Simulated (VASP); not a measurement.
# TiS2 (n.a) in VASP: single point with PBE

Aim: the single point of TiS2 (n.a) with PBE.

Everything below comes from runs of VASP 6.6.1. Logs are shortened: lines on timing, memory, paths and dates and some standing lists are left out, and cuts for length are marked.

**1. The cell of the first run**

The cell holds a slab with vacuum, 3 atoms: a = 3.399 Å, b = 3.399 Å, c = 21.460 Å, α = 90.00°, β = 90.00°, γ = 120.00°.

**2. Single point, PBE**

Contents of INCAR:

```
ALGO = Normal
DIPOL = 0.5 0.5 0.408
EDIFF = 1E-6
ENCUT = 400
GGA = PE
GGA_COMPAT = F
IDIPOL = 3
ISIF = 2
ISMEAR = 0
LASPH = T
LCHARG = F
LDIPOL = T
LREAL = F
LWAVE = F
NBANDS = 19
NELM = 120
NELMDL = -8
PREC = Accurate
SIGMA = 0.04
```

Contents of KPOINTS:

```
k-points
0
Gamma
  12 12 1
```

Contents of POSCAR:

```
TiS2
1.0
    3.3993455978      0.0000000000      0.0000000000
   -1.6996727989      2.9439196440      0.0000000000
    0.0000000000      0.0000000000     21.4600000000
S Ti
2 1
Direct
    0.3333333333      0.6666666667      0.3418182648
    0.6666666667      0.3333333333      0.4747959146
    0.0000000000      0.0000000000      0.4080913749
```

Potentials or basis: VASP PAW PBE potentials, release 64 (S, Ti_sv).

On the command line:

```bash
cat potpaw_PBE.64/S/POTCAR potpaw_PBE.64/Ti_sv/POTCAR > POTCAR
mpirun -np 1 vasp_std > vasp.out
```

OUTCAR:

```text
EDIFF = 1E-6
   ENCUT = 400
   GGA = PE
   ISIF = 2
   ISMEAR = 0
   LASPH = T
   LREAL = F
   NELM = 120
   NELMDL = -8
   PREC = Accurate

 ion  position               nearest neighbor table
   1  0.333  0.667  0.342-   3 2.42   3 2.42   3 2.42
   2  0.667  0.333  0.475-   3 2.43   3 2.43   3 2.43
   3  0.000  0.000  0.408-   1 2.42   1 2.42   1 2.42   2 2.43   2 2.43   2 2.43

  LATTYP: Found a hexagonal cell.
 ALAT       =     3.3993455978
 C/A-ratio  =     6.3129797729

  Lattice vectors:

 A1 = (   3.3993455978,   0.0000000000,   0.0000000000)
 A2 = (  -1.6996727989,   2.9439196440,   0.0000000000)
 A3 = (   0.0000000000,   0.0000000000,  21.4600000000)

Analysis of symmetry for initial positions (statically):
=====================================================================
 Subroutine PRICEL returns:
 Original cell was already a primitive cell.

 Routine SETGRP: Setting up the symmetry group for a
 hexagonal supercell.

 Subroutine GETGRP returns: Found  6 space group operations
 (whereof  6 operations were pure point group operations)
 out of a pool of 24 trial point group operations.

The static configuration has the point symmetry C_3v.

Analysis of symmetry for dynamics (positions and initial velocities):
=====================================================================
 Subroutine PRICEL returns:
 Original cell was already a primitive cell.

 Routine SETGRP: Setting up the symmetry group for a
 hexagonal supercell.

 Subroutine GETGRP returns: Found  6 space group operations
 (whereof  6 operations were pure point group operations)
 out of a pool of 24 trial point group operations.

The dynamic configuration has the point symmetry C_3v.

 Subroutine INISYM returns: Found  6 space group operations
 (whereof  6 operations are pure point group operations),
 and found     1 'primitive' translations

----------------------------------------------------------------------------------------

                                     Primitive cell

  volume of cell :     214.7588

  direct lattice vectors                    reciprocal lattice vectors
     3.399345598  0.000000000  0.000000000     0.294174267  0.169841592  0.000000000
    -1.699672799  2.943919644  0.000000000     0.000000000  0.339683185  0.000000000
     0.000000000  0.000000000 21.460000000     0.000000000  0.000000000  0.046598322

  length of vectors
     3.399345598  3.399345598 21.460000000     0.339683185  0.339683185  0.046598322

  position of ions in fractional coordinates (direct lattice)
     0.333333333  0.666666667  0.341818265
[... 82 lines left out ...]
   POTIM  = 0.5000    time-step for ionic-motion
   TEBEG  =    0.0;   TEEND  =   0.0 temperature during run
   PSTRESS=    0.0 pullay stress
   NELECT =      24.0000    total number of electrons
   NUPDOWN=      -1.0000    fix difference up-down
   EMIN   =  10.00;   EMAX   =-10.00  energy-range for DOS
   EFERMI =   0.00;   METHOD = LEGACY
   ISMEAR =     0;   SIGMA  =   0.04  broadening in eV -4-tet -1-fermi 0-gaus
   EFERMI_NEDOS =   21; number of points for ismear=-14 and -15
   IALGO  =     38    algorithm
   IMIX   =      4    mixing-type and parameters
     AMIX     =   0.40;   BMIX     =  1.00
     AMIX_MAG =   1.60;   BMIX_MAG =  1.00
  volume/ion in A,a.u.               =      71.59       483.09
  Fermi-wavevector in a.u.,A,eV,Ry     =   0.788548  1.490140  8.460215  0.621808
  Thomas-Fermi vector in A             =   1.893512
   LORBIT       =      0    0 simple, 1 ext, 2 COOP (PROOUT), +10 PAW based schemes
   GGA     = PE    functional components
   LHFCALC =     F    Hartree Fock is set to
   AEXX    =    0.0000 exact exchange contribution
   IVDW    =     0    specifies the selected vdW correction
   LEPSILON=     F    determine dielectric tensor
   LRPA    =     F    only Hartree local field effects (RPA)
 non-spin polarized calculation
 Gauss-broadening in eV      SIGMA  =   0.04
  energy-cutoff  :      400.00
  volume of cell :      214.76
 maximum number of plane-waves:      3981
 NGX is ok and might be reduce to    24
   NGX = 11   NGY = 11   NGZ = 69

 dipolmoment           0.000000      0.000000     -0.000048 electrons x Angstroem

 number of electron      24.0000003 magnetization

 dipolmoment           0.000000      0.000000      0.001354 electrons x Angstroem

 Free energy of the ion-electron system (eV)
  ---------------------------------------------------
  ext. energy  EPLUGINS =         0.00000000
  ---------------------------------------------------
  free energy    TOTEN  =       -19.94918500 eV

  energy without entropy =      -19.94830894  energy(sigma->0) =      -19.94874697

 E-fermi :  -2.7361     XC(G=0):  -3.1887

 val. band max:       -3.1315192570   @ k =   0.0833   0.0000   0.0000
 cond. band min:      -2.7285868808   @ k =   0.0000   0.0000   0.0000
 fundamental gap:      0.4029323762
 Fermi energy:        -2.7361320308

 k-point     1 :       0.0000    0.0000    0.0000
  band No.  band energies     occupation
      1     -60.4646      2.00000
      2     -36.6977      2.00000
      3     -36.6459      2.00000
      4     -36.6459      2.00000
      5     -16.3145      2.00000
      6     -15.1169      2.00000
[... 395 lines left out ...]
      6     -14.5902      2.00000
[... 11 lines left out ...]
     18       4.8823      0.00000
     19       5.4965      0.00000

------------------------ aborting loop because EDIFF is reached ----------------------------------------

 vacuum level on the upper side and lower side of the slab       (xc-potential included)        -0.176        -0.199

  FORCE on cell =-STRESS in cart. coord.  units (eV):
  Direction    XX          YY          ZZ          XY          YZ          ZX
  --------------------------------------------------------------------------------------
  -------------------------------------------------------------------------------------
  Total        0.1541261      0.1541261     -0.0864990      0.0000000     -0.0000000      0.0000000
  in kB        1.1498355      1.1498355     -0.6453132      0.0000000     -0.0000000      0.0000000
  external PRESSURE =       0.5514526 kB  Pullay stress =       0.0000000 kB

 VOLUME and BASIS-vectors are now :
 -----------------------------------------------------------------------------
  energy-cutoff  :      400.00
  volume of cell :      214.76
      direct lattice vectors                 reciprocal lattice vectors
     3.399345598  0.000000000  0.000000000     0.294174267  0.169841592  0.000000000
    -1.699672799  2.943919644  0.000000000     0.000000000  0.339683185  0.000000000
     0.000000000  0.000000000 21.460000000     0.000000000  0.000000000  0.046598322

 POSITION                                       TOTAL-FORCE (eV/Angst)
 -----------------------------------------------------------------------------------
     -0.00000      1.96261      7.33542        -0.000000      0.000000     -0.037311
      1.69967      0.98131     10.18912         0.000000      0.000000     -0.029534
      0.00000      0.00000      8.75764        -0.000000     -0.000000      0.066846
 -----------------------------------------------------------------------------------
    total drift:                                0.000000     -0.000000      0.000855

  FREE ENERGIE OF THE ION-ELECTRON SYSTEM (eV)
  ---------------------------------------------------
  free  energy   TOTEN  =       -19.9491849984 eV

  energy  without entropy=      -19.9483089389  energy(sigma->0) =      -19.94874697

 vacuum level on the upper side and lower side of the slab         2.826         2.802
```

stdout:

```text
POSCAR found type information on POSCAR S Ti
 POSCAR found :  2 types and       3 ions
 scaLAPACK will be used
 LDA part: xc-table for (Slater+PW92), standard interpolation
 POSCAR, INCAR and KPOINTS ok, starting setup
 FFT: planning ... GRIDC
 FFT: planning ... GRID_SOFT
 FFT: planning ... GRID
 WAVECAR not read
 entering main loop
```

Run time: 63 s. Hardware: 1 thread of AMD EPYC 9R45 (Zen 5), shared host; peak memory 0.25 GiB.

What came out:

| Item | Value |
| --- | --- |
| Free energy | -19.9492 eV |
| Largest force | 0.067 eV/Å |

Forces in eV/Å, atoms in the order of the input:
```
S    0.000  0.000 -0.037
S    0.000  0.000 -0.030
Ti   0.000  0.000  0.067
```
